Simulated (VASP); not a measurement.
# TiPt8 (a cell with a defect) in VASP: single point with BLYP

Aim: the single point of TiPt8 (a cell with a defect) with BLYP.

Everything below comes from runs of VASP 6.6.1. Logs are shortened: lines on timing, memory, paths and dates and some standing lists are left out, and cuts for length are marked.

## (1) The cell of the first run

The cell holds a defect, 9 atoms: a = 3.987 Å, b = 6.135 Å, c = 6.047 Å, α = 92.47°, β = 105.78°, γ = 72.87°.

## (2) Single point, BLYP

INCAR reads:

```
SYSTEM = TiPt8
PREC     = Accurate       ! precision mode
ENCUT    = 400            ! plane-wave cutoff, eV
EDIFF    = 1E-6           ! SCF threshold, eV
ISMEAR   = -1             ! smearing method
SIGMA    = 0.0258         ! smearing width, eV
LREAL    = .FALSE.        ! projectors in reciprocal space
LASPH    = .TRUE.         ! aspherical terms in the spheres
NELM     = 120            ! most SCF steps
ALGO     = Normal         ! electronic algorithm
ISIF     = 2              ! what is computed and relaxed
LWAVE    = .FALSE.        ! write WAVECAR
LCHARG   = .TRUE.         ! write CHGCAR
GGA      = B5             ! functional
ALDAX    = 1.0          
AGGAX    = 1.0          
AGGAC    = 1.0          
ALDAC    = 0.0          
LELF     = .TRUE.         ! ELF
LVHAR    = .TRUE.       
NBANDS   = 56             ! bands
GGA_COMPAT= .FALSE.
```

KPOINTS reads:

```
Automatic mesh
0
Gamma
  5 3 3
  0 0.5 0.5
```

POSCAR reads:

```
TiPt8
1.0
    0.0384790000      0.1287600000      3.9845690000
    4.2454770000     -4.0018110000      1.8960030000
    4.1800430000      3.9748560000     -1.8139310000
Ti Pt
1 8
Direct
    0.3458770000      0.9745440000      0.6780200000
    0.3286130000      0.3390110000      0.0045980000
    0.6684640000      0.0190320000      0.3392080000
    0.6685410000      0.6629550000      0.0155390000
    0.9971420000      0.0153200000      0.0006060000
    0.9746240000      0.3286630000      0.3203060000
    0.2955060000      0.6783160000      0.3206270000
    0.0025230000      0.6805900000      0.6633870000
    0.6807330000      0.3295460000      0.6894230000
```

Potentials or basis: VASP PAW PBE potentials, release 64 (Ti_sv, Pt).

Command:

```
> cat potpaw_PBE.64/Ti_sv/POTCAR potpaw_PBE.64/Pt/POTCAR > POTCAR
> mpirun -np 1 vasp_std > vasp.out
```

OUTCAR:

```text
SYSTEM = TiPt8
   PREC = Accurate
   ENCUT = 400
   EDIFF = 1E-6
   ISMEAR = -1
   LREAL = .FALSE.
   LASPH = .TRUE.
   NELM = 120
   ISIF = 2
   GGA = B5

 ion  position               nearest neighbor table
   1  0.346  0.975  0.678-   8 2.55   4 2.63   5 2.65   8 2.73   3 2.76   7 2.77   3 2.86   9 2.86
                             5 2.86   6 2.89   9 2.91   2 2.92
   2  0.329  0.339  0.005-   9 2.65   3 2.66   6 2.68   5 2.69   4 2.70   6 2.74   7 2.76   8 2.77
                             9 2.78   4 2.81   5 2.82   1 2.92
   3  0.668  0.019  0.339-   6 2.56   2 2.66   8 2.69   5 2.71   1 2.76   7 2.77   9 2.79   6 2.83
                             1 2.86   4 2.87   7 2.88   5 2.90
   4  0.669  0.663  0.016-   6 2.59   1 2.63   7 2.65   7 2.70   2 2.70   9 2.78   2 2.81   8 2.82
                             5 2.85   3 2.87   5 2.88   8 2.89
   5  0.997  0.015  0.001-   9 2.54   1 2.65   7 2.66   6 2.67   2 2.69   3 2.71   2 2.82   8 2.83
                             4 2.85   1 2.86   4 2.88   3 2.90
   6  0.975  0.329  0.320-   3 2.56   4 2.59   5 2.67   2 2.68   2 2.74   9 2.79   7 2.80   3 2.83
                             1 2.89   7 2.92   8 2.93   9 3.08
   7  0.296  0.678  0.321-   8 2.64   4 2.65   5 2.66   4 2.70   2 2.76   1 2.77   3 2.77   6 2.80
                             3 2.88   6 2.92   9 2.92   8 3.01
   8  0.003  0.681  0.663-   1 2.55   7 2.64   3 2.69   1 2.73   2 2.77   4 2.82   5 2.83   9 2.84
                             9 2.89   4 2.89   6 2.93   7 3.01
   9  0.681  0.330  0.689-   5 2.54   2 2.65   2 2.78   4 2.78   3 2.79   6 2.79   8 2.84   1 2.86
                             8 2.89   1 2.91   7 2.92   6 3.08

  LATTYP: Found a triclinic cell.
 ALAT       =     6.2727395504
 B/A-ratio  =     1.3432668079
 C/A-ratio  =     0.6355810787
 COS(alpha) =     0.0192825276
 COS(beta)  =     0.3734654103
 COS(gamma) =     0.6737591193

  Lattice vectors:

 A1 = (  -4.2185220000,  -4.1036160000,  -2.1706380000)
 A2 = (  -8.4255200000,   0.0269550000,  -0.0820720000)
 A3 = (  -0.0384790000,  -0.1287600000,  -3.9845690000)

Analysis of symmetry for initial positions (statically):
=====================================================================
 Subroutine PRICEL returns:
 Original cell was already a primitive cell.

 Routine SETGRP: Setting up the symmetry group for a
 triclinic supercell.

 Subroutine GETGRP returns: Found  1 space group operations
 (whereof  1 operations were pure point group operations)
 out of a pool of  2 trial point group operations.

The static configuration has the point symmetry C_1 .

Analysis of symmetry for dynamics (positions and initial velocities):
[... 133 lines left out ...]
   PSTRESS=    0.0 pullay stress
   NELECT =      92.0000    total number of electrons
   NUPDOWN=      -1.0000    fix difference up-down
   EMIN   =  10.00;   EMAX   =-10.00  energy-range for DOS
   EFERMI =   0.00;   METHOD = LEGACY
   ISMEAR =    -1;   SIGMA  =   0.03  broadening in eV -4-tet -1-fermi 0-gaus
   EFERMI_NEDOS =   21; number of points for ismear=-14 and -15
   IALGO  =     38    algorithm
   IMIX   =      4    mixing-type and parameters
     AMIX     =   0.40;   BMIX     =  1.00
     AMIX_MAG =   1.60;   BMIX_MAG =  1.00
  volume/ion in A,a.u.               =      15.10       101.90
  Fermi-wavevector in a.u.,A,eV,Ry     =   1.437486  2.716454 28.114603  2.066365
  Thomas-Fermi vector in A             =   2.556558
   LORBIT       =      0    0 simple, 1 ext, 2 COOP (PROOUT), +10 PAW based schemes
   GGA     = B5    functional components
   LHFCALC =     F    Hartree Fock is set to
   AEXX    =    0.0000 exact exchange contribution
   IVDW    =     0    specifies the selected vdW correction
   LEPSILON=     F    determine dielectric tensor
   LRPA    =     F    only Hartree local field effects (RPA)
 non-spin polarized calculation
  energy-cutoff  :      400.00
  volume of cell :      135.89
 maximum number of plane-waves:      2477
 NGX is ok and might be reduce to    28
   NGX = 13   NGY = 19   NGZ = 19

 number of electron      92.0000008 magnetization

 Free energy of the ion-electron system (eV)
  ---------------------------------------------------
  ext. energy  EPLUGINS =         0.00000000
  ---------------------------------------------------
  free energy    TOTEN  =       -48.58698939 eV

  energy without entropy =      -48.56668588  energy(sigma->0) =      -48.57683763

 E-fermi :  11.7778     XC(G=0): -12.6373

 val. band max:       11.7682114022   @ k =   0.2000   0.5000   0.1667
 cond. band min:      11.7790084361   @ k =  -0.4000   0.5000   0.1667
 fundamental gap:      0.0107970339
 Fermi energy:        11.7778105384

 k-point     1 :      -0.0000    0.1667    0.1667
  band No.  band energies     occupation
      1     -45.6398      2.00000
      2     -22.0695      2.00000
      3     -22.0520      2.00000
      4     -22.0068      2.00000
      5       2.2085      2.00000
      6       4.8221      2.00000
[... 1346 lines left out ...]
     55      14.4593      0.00000
     56      14.7482      0.00000

------------------------ aborting loop because EDIFF is reached ----------------------------------------

  FORCE on cell =-STRESS in cart. coord.  units (eV):
  Direction    XX          YY          ZZ          XY          YZ          ZX
  --------------------------------------------------------------------------------------
  -------------------------------------------------------------------------------------
  Total       18.2224104     30.8546721     21.6216701      0.7581516     -5.9963300     -1.5508399
  in kB      214.8397547    363.7724124    254.9165674      8.9385054    -70.6959202    -18.2841922
  external PRESSURE =     277.8429115 kB  Pullay stress =       0.0000000 kB

 VOLUME and BASIS-vectors are now :
 -----------------------------------------------------------------------------
  energy-cutoff  :      400.00
  volume of cell :      135.89
      direct lattice vectors                 reciprocal lattice vectors
     0.038479000  0.128760000  3.984569000    -0.002040774  0.114989060  0.247272048
     4.245477000 -4.001811000  1.896003000     0.118265671 -0.123076892  0.002835096
     4.180043000  3.974856000 -1.813931000     0.119133784  0.123945005 -0.005155716

 POSITION                                       TOTAL-FORCE (eV/Angst)
 -----------------------------------------------------------------------------------
      6.98487     -1.16037      1.99603         0.410203     -1.176360      0.471427
      1.47113     -1.29607      1.94381        -1.056904     -0.420848     -0.189218
      1.52443      1.35821      2.08433         0.204024      1.801160     -1.646569
      2.90524     -2.50517      3.89263        -0.068188     -2.741903      0.230350
      0.10594      0.06949      4.00113        -1.965808      0.812561      0.001669
      2.77173      0.08342      3.92559         2.212411      1.952883      1.044554
      4.23138     -1.40200      1.88196         1.326198      1.446384      1.054362
      5.66251     -0.08640      0.09712         0.353588      0.458454     -1.022213
      4.30709      1.50923      2.08668        -1.415523     -2.132331      0.055639
 -----------------------------------------------------------------------------------
    total drift:                               -0.000218     -0.000084      0.000054

  FREE ENERGIE OF THE ION-ELECTRON SYSTEM (eV)
  ---------------------------------------------------
  free  energy   TOTEN  =       -48.5869893884 eV

  energy  without entropy=      -48.5666858757  energy(sigma->0) =      -48.57683763
```

stdout:

```text
POSCAR found type information on POSCAR TiPt
 POSCAR found :  2 types and       9 ions
 scaLAPACK will be used
 -----------------------------------------------------------------------------
|                                                                             |
|                                                                             |
|     You enforced a specific xc type in the INCAR file but a different       |
|     I HOPE YOU KNOW WHAT YOU ARE DOING!                                     |
|                                                                             |
 -----------------------------------------------------------------------------

 LDA part: xc-table for (Slater(with rela. corr.)+VWN5), standard interpolation
 POSCAR, INCAR and KPOINTS ok, starting setup
 FFT: planning ... GRIDC
 FFT: planning ... GRID_SOFT
 FFT: planning ... GRID
 WAVECAR not read
 entering main loop
```

Run time: 3.3 min. Hardware: 1 thread of Intel Xeon 8481C, shared host; peak memory 0.25 GiB.

What came out:

- Free energy: -48.5870 eV
- Pressure: 27.8 GPa
- Largest force: 3.130 eV/Å
- Band gap on the k mesh: zero (bands 46 and 47 overlap by 0.64 eV)

Forces in eV/Å, atoms in the order of the input:
```
Ti   0.410 -1.176  0.471
Pt  -1.057 -0.421 -0.189
Pt   0.204  1.801 -1.647
Pt  -0.068 -2.742  0.230
Pt  -1.966  0.813  0.002
Pt   2.212  1.953  1.045
Pt   1.326  1.446  1.054
Pt   0.354  0.458 -1.022
Pt  -1.416 -2.132  0.056
```

Stress tensor (GPa, compression positive):
```
21.48  0.89 -1.83
 0.89 36.38 -7.07
-1.83 -7.07 25.49
```

Caveat: the k points lie up to 0.36 Å⁻¹ apart, too coarse for converged energies and pressures of a metal; the PAW data sets were made with another functional, which shifts forces and pressure a little; spin-orbit coupling is left out, which moves the levels of the heavy elements.
